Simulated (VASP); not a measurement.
# Hf2Cl5 in VASP: further runs

The runs below take Hf2Cl5 through single point, with PBE.

All numbers are computed with VASP 6.6.1; they aren't measurements. Logs are shortened: lines on timing, memory, paths and dates and some standing lists are left out, and cuts for length are marked.

## 1. The cell of the first run

The typed cell holds 7 atoms: a = 4.635 Å, b = 4.635 Å, c = 8.372 Å, α = 90.00°, β = 90.00°, γ = 120.00°.

The cell was generated, and may not be a known phase.

## 2. Single point, PBE

INCAR

```
  ALGO = Normal
  EDIFF = 1E-6
  ENCUT = 500
  GGA = PE
  GGA_COMPAT = F
  ISIF = 2
  ISMEAR = 0
  LASPH = T
  LCHARG = F
  LREAL = F
  LWAVE = F
  NBANDS = 36
  NELM = 120
  PREC = Accurate
  SIGMA = 0.2
```

KPOINTS

```
k-points
0
Gamma
  4 4 2
```

POSCAR

```
Hf2Cl5
1.0
    4.6345207337      0.0000000027      0.0000000000
   -2.3172603692      4.0136126884      0.0000000000
    0.0000000000      0.0000000000      8.3717380892
Hf Cl
2 5
Direct
    0.0000000000      0.0000000000      0.5116022958
    0.0000000000      0.0000000000      0.8861258807
    0.3333333333      0.6666666667      0.4338236141
    0.6666666667      0.3333333333      0.5626681469
    0.0000000000      0.0000000000      0.1992441937
    0.6666666667      0.3333333333      0.9632730453
    0.3333333333      0.6666666667      0.8348122835
```

Potentials or basis: VASP PAW PBE potentials, release 64 (Hf_pv, Cl).

The run is started by

```bash
cat potpaw_PBE.64/Hf_pv/POTCAR potpaw_PBE.64/Cl/POTCAR > POTCAR
mpirun -np 1 vasp_std > vasp.out
```

OUTCAR:

```text
EDIFF = 1E-6
   ENCUT = 500
   GGA = PE
   ISIF = 2
   ISMEAR = 0
   LASPH = T
   LREAL = F
   NELM = 120
   PREC = Accurate

 ion  position               nearest neighbor table
   1  0.000  0.000  0.512-   5 2.61   4 2.71   4 2.71   4 2.71   3 2.75   3 2.75   3 2.75   2 3.14

   2  0.000  0.000  0.886-   5 2.62   7 2.71   7 2.71   7 2.71   6 2.75   6 2.75   6 2.75   1 3.14

   3  0.333  0.667  0.434-   1 2.75   1 2.75   1 2.75
   4  0.667  0.333  0.563-   1 2.71   1 2.71   1 2.71
   5  0.000  0.000  0.199-   1 2.61   2 2.62
   6  0.667  0.333  0.963-   2 2.75   2 2.75   2 2.75
   7  0.333  0.667  0.835-   2 2.71   2 2.71   2 2.71

  LATTYP: Found a hexagonal cell.
 ALAT       =     4.6345207337
 C/A-ratio  =     1.8063870183

  Lattice vectors:

 A1 = (   4.6345207337,   0.0000000027,   0.0000000000)
 A2 = (  -2.3172603692,   4.0136126884,   0.0000000000)
 A3 = (   0.0000000000,   0.0000000000,   8.3717380892)

Analysis of symmetry for initial positions (statically):
=====================================================================
 Subroutine PRICEL returns:
 Original cell was already a primitive cell.

 Routine SETGRP: Setting up the symmetry group for a
 hexagonal supercell.

 Subroutine GETGRP returns: Found  6 space group operations
 (whereof  6 operations were pure point group operations)
 out of a pool of 24 trial point group operations.

The static configuration has the point symmetry C_3v.

Analysis of symmetry for dynamics (positions and initial velocities):
=====================================================================
 Subroutine PRICEL returns:
 Original cell was already a primitive cell.

 Routine SETGRP: Setting up the symmetry group for a
 hexagonal supercell.

 Subroutine GETGRP returns: Found  6 space group operations
 (whereof  6 operations were pure point group operations)
 out of a pool of 24 trial point group operations.

The dynamic configuration has the point symmetry C_3v.

 Subroutine INISYM returns: Found  6 space group operations
 (whereof  6 operations are pure point group operations),
 and found     1 'primitive' translations

----------------------------------------------------------------------------------------

                                     Primitive cell

  volume of cell :     155.7241

  direct lattice vectors                    reciprocal lattice vectors
     4.634520734  0.000000003  0.000000000     0.215772041  0.124576046  0.000000000
    -2.317260369  4.013612688  0.000000000    -0.000000000  0.249152092  0.000000000
     0.000000000  0.000000000  8.371738089     0.000000000  0.000000000  0.119449508

  length of vectors
     4.634520734  4.634520734  8.371738089     0.249152092  0.249152092  0.119449508

  position of ions in fractional coordinates (direct lattice)
     0.000000000  0.000000000  0.511602296
     0.000000000  0.000000000  0.886125881
     0.333333333  0.666666667  0.433823614
     0.666666667  0.333333333  0.562668147
     0.000000000  0.000000000  0.199244194
     0.666666667  0.333333333  0.963273045
     0.333333333  0.666666667  0.834812283

  ion indices of the primitive-cell ions
   primitive index   ion index
                 1           1
                 2           2
                 3           3
                 4           4
                 5           5
                 6           6
                 7           7

----------------------------------------------------------------------------------------

 KPOINTS: k-points

Automatic generation of k-mesh.
 Grid dimensions read from file:
 generate k-points for:    4    4    2

 Generating k-lattice:

  Cartesian coordinates                     Fractional coordinates (reciprocal lattice)
     0.053943010  0.031144012  0.000000000     0.250000000  0.000000000  0.000000000
    -0.000000000  0.062288023  0.000000000     0.000000000  0.250000000  0.000000000
     0.000000000  0.000000000  0.059724754     0.000000000  0.000000000  0.500000000

  Length of vectors
     0.062288023  0.062288023  0.059724754

  Shift w.r.t. Gamma in fractional coordinates (k-lattice)
     0.000000000  0.000000000  0.000000000

 Subroutine IBZKPT returns following result:
 ===========================================

 Found      8 irreducible k-points:

 Following reciprocal coordinates:
            Coordinates               Weight
  0.000000  0.000000  0.000000      1.000000
  0.250000  0.000000  0.000000      6.000000
  0.500000  0.000000  0.000000      3.000000
  0.250000  0.250000  0.000000      6.000000
  0.000000  0.000000  0.500000      1.000000
  0.250000  0.000000  0.500000      6.000000
  0.500000  0.000000  0.500000      3.000000
  0.250000  0.250000  0.500000      6.000000
   k-points           NKPTS =      8   k-points in BZ     NKDIM =      8   number of bands    NBANDS=     36
   number of dos      NEDOS =    301   number of ions     NIONS =      7
   total plane-waves  NPLWV =  82944
   dimension x,y,z NGX =    36 NGY =   36 NGZ =   64
   dimension x,y,z NGXF=    72 NGYF=   72 NGZF=  128
   ions per type =               2   5
   NGX,Y,Z   is equivalent  to a cutoff of  12.91, 12.91, 12.71 a.u.
   NGXF,Y,Z  is equivalent  to a cutoff of  25.83, 25.83, 25.42 a.u.
 SYSTEM =  unknown system
   PREC   = accura    normal or accurate (medium, high low for compatibility)
   ISTART =      0    job   : 0-new  1-cont  2-samecut
   ICHARG =      2    charge: 1-file 2-atom 10-const
   ISPIN  =      1    spin polarized calculation?
   LNONCOLLINEAR =      F non collinear calculations
   LSORBIT =      F    spin-orbit coupling
   LASPH  =      T    aspherical Exc in radial PAW
   ENCUT  =  500.0 eV  36.75 Ry    6.06 a.u.   8.45  8.45 15.26*2*pi/ulx,y,z
   NELM   =    120;   NELMIN=  2; NELMDL= -5     # of ELM steps
   EDIFF  = 0.1E-05   stopping-criterion for ELM
   LREAL  =      F    real-space projection
   EDIFFG = 0.1E-04   stopping-criterion for IOM
   NSW    =      0    number of steps for IOM
   IBRION =     -1    ionic relax: 0-MD 1-quasi-New 2-CG
   NFREE  =      0    steps in history (QN), initial steepest desc. (CG)
   ISIF   =      2    stress and relaxation
   ISYM   =      2    0-nonsym 1-usesym 2-fastsym
   POTIM  = 0.5000    time-step for ionic-motion
   TEBEG  =    0.0;   TEEND  =   0.0 temperature during run
   PSTRESS=    0.0 pullay stress
   NELECT =      55.0000    total number of electrons
   NUPDOWN=      -1.0000    fix difference up-down
   EMIN   =  10.00;   EMAX   =-10.00  energy-range for DOS
   EFERMI =   0.00;   METHOD = LEGACY
   ISMEAR =     0;   SIGMA  =   0.20  broadening in eV -4-tet -1-fermi 0-gaus
   EFERMI_NEDOS =   21; number of points for ismear=-14 and -15
   IALGO  =     38    algorithm
   IMIX   =      4    mixing-type and parameters
     AMIX     =   0.40;   BMIX     =  1.00
     AMIX_MAG =   1.60;   BMIX_MAG =  1.00
  volume/ion in A,a.u.               =      22.25       150.13
  Fermi-wavevector in a.u.,A,eV,Ry     =   1.157205  2.186801 18.219890  1.339124
  Thomas-Fermi vector in A             =   2.293819
   LORBIT       =      0    0 simple, 1 ext, 2 COOP (PROOUT), +10 PAW based schemes
   GGA     = PE    functional components
   LHFCALC =     F    Hartree Fock is set to
   AEXX    =    0.0000 exact exchange contribution
   IVDW    =     0    specifies the selected vdW correction
   LEPSILON=     F    determine dielectric tensor
   LRPA    =     F    only Hartree local field effects (RPA)
 non-spin polarized calculation
 Gauss-broadening in eV      SIGMA  =   0.20
  energy-cutoff  :      500.00
  volume of cell :      155.72
 maximum number of plane-waves:      3991
 NGX is ok and might be reduce to    36

 number of electron      55.0000009 magnetization

 Free energy of the ion-electron system (eV)
  ---------------------------------------------------
  ext. energy  EPLUGINS =         0.00000000
  ---------------------------------------------------
  free energy    TOTEN  =       -36.56175054 eV

  energy without entropy =      -36.47751365  energy(sigma->0) =      -36.51963209

 E-fermi :   5.0245     XC(G=0):  -9.5782

 val. band max:        4.9784983864   @ k =   0.5000   0.0000   0.5000
 cond. band min:       5.0662217571   @ k =   0.0000   0.0000   0.0000
 fundamental gap:      0.0877233707
 Fermi energy:         5.0244912877

 k-point     1 :       0.0000    0.0000    0.0000
  band No.  band energies     occupation
      1     -27.6877      2.00000
      2     -27.6877      2.00000
      3     -27.6665      2.00000
      4     -27.6665      2.00000
      5     -27.3923      2.00000
      6     -27.1841      2.00000
[... 28 lines left out ...]
     35       8.4934      0.00000
     36       8.5606      0.00000

 k-point     2 :       0.2500    0.0000    0.0000
  band No.  band energies     occupation
      1     -27.6984      2.00000
      2     -27.6897      2.00000
      3     -27.6766      2.00000
      4     -27.6684      2.00000
      5     -27.3913      2.00000
      6     -27.1834      2.00000
[... 28 lines left out ...]
     35       7.9530      0.00000
     36       8.1334      0.00000

 k-point     3 :       0.5000    0.0000    0.0000
  band No.  band energies     occupation
      1     -27.7091      2.00000
      2     -27.6916      2.00000
      3     -27.6865      2.00000
      4     -27.6702      2.00000
      5     -27.3904      2.00000
      6     -27.1827      2.00000
[... 28 lines left out ...]
     35       7.8375      0.00000
     36       8.7210      0.00000
[... 118 lines left out ...]
 k-point     7 :       0.5000    0.0000    0.5000
  band No.  band energies     occupation
      1     -27.7090      2.00000
      2     -27.6916      2.00000
      3     -27.6866      2.00000
      4     -27.6702      2.00000
      5     -27.3869      2.00000
      6     -27.1865      2.00000
[... 28 lines left out ...]
     35       7.8343      0.00000
     36       7.9919      0.00000

 k-point     8 :       0.2500    0.2500    0.5000
  band No.  band energies     occupation
      1     -27.7047      2.00000
      2     -27.6960      2.00000
      3     -27.6825      2.00000
      4     -27.6743      2.00000
      5     -27.3869      2.00000
      6     -27.1865      2.00000
[... 28 lines left out ...]
     35       7.1903      0.00000
     36       7.7862      0.00000

------------------------ aborting loop because EDIFF is reached ----------------------------------------

  FORCE on cell =-STRESS in cart. coord.  units (eV):
  Direction    XX          YY          ZZ          XY          YZ          ZX
  --------------------------------------------------------------------------------------
  -------------------------------------------------------------------------------------
  Total       -0.7185977     -0.7185977     -0.4885981      0.0000000      0.0000000     -0.0000000
  in kB       -7.3933363     -7.3933363     -5.0269717      0.0000000      0.0000000     -0.0000000
  external PRESSURE =      -6.6045481 kB  Pullay stress =       0.0000000 kB

 VOLUME and BASIS-vectors are now :
 -----------------------------------------------------------------------------
  energy-cutoff  :      500.00
  volume of cell :      155.72
      direct lattice vectors                 reciprocal lattice vectors
     4.634520734  0.000000003  0.000000000     0.215772041  0.124576046  0.000000000
    -2.317260369  4.013612688  0.000000000    -0.000000000  0.249152092  0.000000000
     0.000000000  0.000000000  8.371738089     0.000000000  0.000000000  0.119449508

 POSITION                                       TOTAL-FORCE (eV/Angst)
 -----------------------------------------------------------------------------------
      0.00000      0.00000      4.28300         0.000000     -0.000000     -0.016488
      0.00000      0.00000      7.41841         0.000000     -0.000000      0.016758
     -0.00000      2.67574      3.63186        -0.000000      0.000000      0.030447
      2.31726      1.33787      4.71051        -0.000000      0.000000     -0.011235
      0.00000      0.00000      1.66802         0.000000     -0.000000     -0.024275
      2.31726      1.33787      8.06427         0.000000     -0.000000     -0.008136
     -0.00000      2.67574      6.98883        -0.000000     -0.000000      0.012929
 -----------------------------------------------------------------------------------
    total drift:                               -0.000000      0.000000      0.000156

  FREE ENERGIE OF THE ION-ELECTRON SYSTEM (eV)
  ---------------------------------------------------
  free  energy   TOTEN  =       -36.5617505362 eV

  energy  without entropy=      -36.4775136531  energy(sigma->0) =      -36.51963209
```

Wall time 52 s (1 thread of Intel Xeon 8481C, shared host); peak memory 0.27 GiB.

Results:

```yaml
Free_energy: -36.5618 eV
Pressure: -0.7 GPa
Largest_force: 0.030 eV/Å
Band_gap_on_the_k_mesh: zero (an odd number of electrons rules out a gap without spin polarisation)
```

Forces on the atoms (eV/Å):
```
Hf   0.000  0.000 -0.016
Hf   0.000  0.000  0.017
Cl   0.000  0.000  0.030
Cl   0.000  0.000 -0.011
Cl   0.000  0.000 -0.024
Cl   0.000  0.000 -0.008
Cl   0.000  0.000  0.013
```

Levels at points of the mesh, in eV from the Fermi level:
```tsv
k point	band 25	band 26	band 27	band 28	band 29	band 30
(0.00, 0.00, 0.00)	-3.75	-3.75	-0.99	0.04	0.04	1.01
(0.50, 0.00, 0.00)	-3.63	-3.09	-0.97	0.09	0.74	0.83
(0.00, 0.00, 0.50)	-3.62	-3.62	-0.49	-0.49	0.25	1.71
(0.50, 0.00, 0.50)	-3.66	-3.19	-0.27	-0.05	0.50	0.81
```

Caveat: the k points lie up to 0.39 Å⁻¹ apart, too coarse for converged energies and pressures of a metal; spin-orbit coupling is left out, which moves the levels of the heavy elements; an odd number of electrons without spin polarisation forces a metal; a magnetic or distorted state may lie lower.

## 3. Single point, PBE

This run uses another cell than the first one, of 24.67 Å³/atom.

INCAR

```
PREC = Accurate ; ENCUT = 500
EDIFF = 1E-6 ; ISMEAR = 0
SIGMA = 0.2 ; LREAL = False
LASPH = True ; NELM = 120
ALGO = Normal ; ISIF = 2
LWAVE = False ; LCHARG = False
GGA = PE ; NBANDS = 36
GGA_COMPAT = False
```

KPOINTS

```
Automatic mesh
0
Gamma
  4 4 3
```

POSCAR

```
Hf2Cl5
1.0
    6.2073411321     -0.0000000032      0.0000000000
   -3.1036705633      5.3757151120      0.0000000000
    0.0000000000      0.0000000000      5.1759477301
Hf Cl
2 5
Direct
    0.3333333333      0.6666666667      0.8216196183
    0.6666666667      0.3333333333      0.1783803817
    0.0000000000      0.0000000000      0.0000000000
    0.5000000000      0.0000000000      0.5000000000
    0.0000000000      0.5000000000      0.5000000000
    0.5000000000      0.5000000000      0.5000000000
    0.0000000000      0.0000000000      0.5000000000
```

Potentials or basis: VASP PAW PBE potentials, release 64 (Hf_pv, Cl).

The run is started by

```bash
cat potpaw_PBE.64/Hf_pv/POTCAR potpaw_PBE.64/Cl/POTCAR > POTCAR
mpirun -np 1 vasp_std > vasp.out
```

Run time: 33 s. Hardware: 1 thread of Intel Xeon 8481C, shared host; peak memory 0.3 GiB.

The run converged. Its results:

| Item | Value |
| --- | --- |
| Free energy | -30.2120 eV |
| Pressure | 0.2 GPa |
| Largest force | 0.109 eV/Å |
| Band gap on the k mesh | zero (an odd number of electrons rules out a gap without spin polarisation) |

Forces in eV/Å, atoms in the order of the input:
```
Hf   0.000  0.000 -0.109
Hf   0.000  0.000  0.109
Cl   0.000  0.000  0.000
Cl   0.000  0.000  0.000
Cl   0.000  0.000  0.000
Cl   0.000  0.000  0.000
Cl   0.000  0.000  0.000
```

Stress tensor (GPa, compression positive):
```
 0.35  0.00  0.00
 0.00  0.35  0.00
 0.00  0.00 -0.22
```

Levels at points of the mesh, in eV from the Fermi level:
| k point | band 24 | band 25 | band 26 | band 27 | band 28 | band 29 | band 30 | band 31 |
| --- | --- | --- | --- | --- | --- | --- | --- | --- |
| (0.00, 0.00, 0.00) | -1.57 | -0.66 | -0.66 | -0.65 | -0.65 | 0.44 | 1.30 | 1.30 |
| (0.50, 0.00, 0.00) | -1.61 | -0.83 | -0.40 | -0.22 | 0.03 | 1.08 | 1.22 | 1.35 |

Caveat: the k points lie up to 0.40 Å⁻¹ apart, too coarse for converged energies and pressures of a metal; spin-orbit coupling is left out, which moves the levels of the heavy elements; an odd number of electrons without spin polarisation forces a metal; a magnetic or distorted state may lie lower.

## 4. Single point, PBE

This run uses another cell than the first one, of 25.77 Å³/atom.

INCAR

```
PREC = Accurate
ENCUT = 500
EDIFF = 1E-6
ISMEAR = 0
SIGMA = 0.2
LREAL = F
LASPH = T
NELM = 120
ALGO = Normal
ISIF = 2
LWAVE = F
LCHARG = F
GGA = PE
NBANDS = 36
GGA_COMPAT = F
```

KPOINTS

```
Automatic mesh
0
Gamma
  4 4 2
```

POSCAR

```
Hf2Cl5
1.0
    4.2312479658      0.0000000027      0.0000000000
   -2.1156239853      3.6643682267      0.0000000000
    0.0000000000      0.0000000000     11.6324757575
Hf Cl
2 5
Direct
    0.0000000000      0.0000000000      0.7143837584
    0.0000000000      0.0000000000      0.2856162416
    0.3333333333      0.6666666667      0.8432045104
    0.6666666667      0.3333333333      0.1567954896
    0.0000000000      0.0000000000      0.5000000000
    0.3333333333      0.6666666667      0.3350175044
    0.6666666667      0.3333333333      0.6649824956
```

The run is started by

```bash
cat potpaw_PBE.64/Hf_pv/POTCAR potpaw_PBE.64/Cl/POTCAR > POTCAR
mpirun -np 1 vasp_std > vasp.out
```

Wall time 87 s (1 thread of Intel Xeon 8481C, shared host); peak memory 0.29 GiB.

It converged, with:

```yaml
Free_energy: -36.4127 eV
Pressure: -0.3 GPa
Largest_force: 0.067 eV/Å
Band_gap_on_the_k_mesh: zero (an odd number of electrons rules out a gap without spin polarisation)
```

Forces in eV/Å, atoms in the order of the input:
```
Hf   0.000  0.000 -0.013
Hf   0.000  0.000  0.013
Cl   0.000  0.000 -0.057
Cl   0.000  0.000  0.057
Cl   0.000  0.000  0.000
Cl   0.000  0.000 -0.067
Cl   0.000  0.000  0.067
```

Stress tensor (GPa, compression positive):
```
-0.38  0.00  0.00
 0.00 -0.38  0.00
 0.00  0.00 -0.28
```

Levels at points of the mesh, in eV from the Fermi level:
| k point | band 24 | band 25 | band 26 | band 27 | band 28 | band 29 | band 30 | band 31 |
| --- | --- | --- | --- | --- | --- | --- | --- | --- |
| (0.00, 0.00, 0.00) | -4.69 | -4.69 | -4.51 | -0.29 | -0.29 | 0.19 | 0.56 | 0.56 |
| (0.50, 0.00, 0.00) | -4.95 | -4.38 | -3.91 | -0.37 | 0.14 | 0.38 | 0.85 | 0.86 |
| (0.00, 0.00, 0.50) | -4.72 | -4.70 | -4.70 | -0.29 | -0.29 | 0.32 | 0.56 | 0.56 |
| (0.50, 0.00, 0.50) | -4.86 | -4.38 | -3.91 | -0.35 | 0.11 | 0.38 | 0.86 | 0.91 |

Caveat: the k points lie up to 0.43 Å⁻¹ apart, too coarse for converged energies and pressures of a metal; spin-orbit coupling is left out, which moves the levels of the heavy elements; this functional lacks dispersion, which binds layers or chains, so the pressure and a relaxed spacing across them are unreliable; an odd number of electrons without spin polarisation forces a metal; a magnetic or distorted state may lie lower.

## 5. Overview

```csv
cell,k mesh,gap on the mesh (eV),pressure (GPa),largest force (eV/Å)
"a = 4.635, b = 4.635, c = 8.372 Å, angles 90.0, 90.0, 120.0°, 7 atoms, atomic positions A",4 × 4 × 2,none,-0.7,0.03
"a = 6.207, b = 6.207, c = 5.176 Å, angles 90.0, 90.0, 120.0°, 7 atoms, atomic positions B",4 × 4 × 3,none,0.2,0.11
"a = 4.231, b = 4.231, c = 11.632 Å, angles 90.0, 90.0, 120.0°, 7 atoms, atomic positions C",4 × 4 × 2,none,-0.3,0.07
```

Alike in all rows: task single point; level PBE; potentials or basis VASP PAW PBE potentials, release 64 (Hf_pv, Cl); no spin polarisation; cutoff (eV) 500; smearing gaussian 0.2 eV.

Caveats: all runs use coarse meshes; spin-orbit coupling is left out, which moves the levels of the heavy elements; an odd number of electrons without spin polarisation forces a metal; a magnetic or distorted state may lie lower; this functional lacks dispersion, which binds layers or chains, so the pressure and a relaxed spacing across them are unreliable (at least some runs).

Absolute energies hang on the potentials; compare differences alone.

The gap in the log of VASP goes by the Fermi energy; the results here count the filled bands.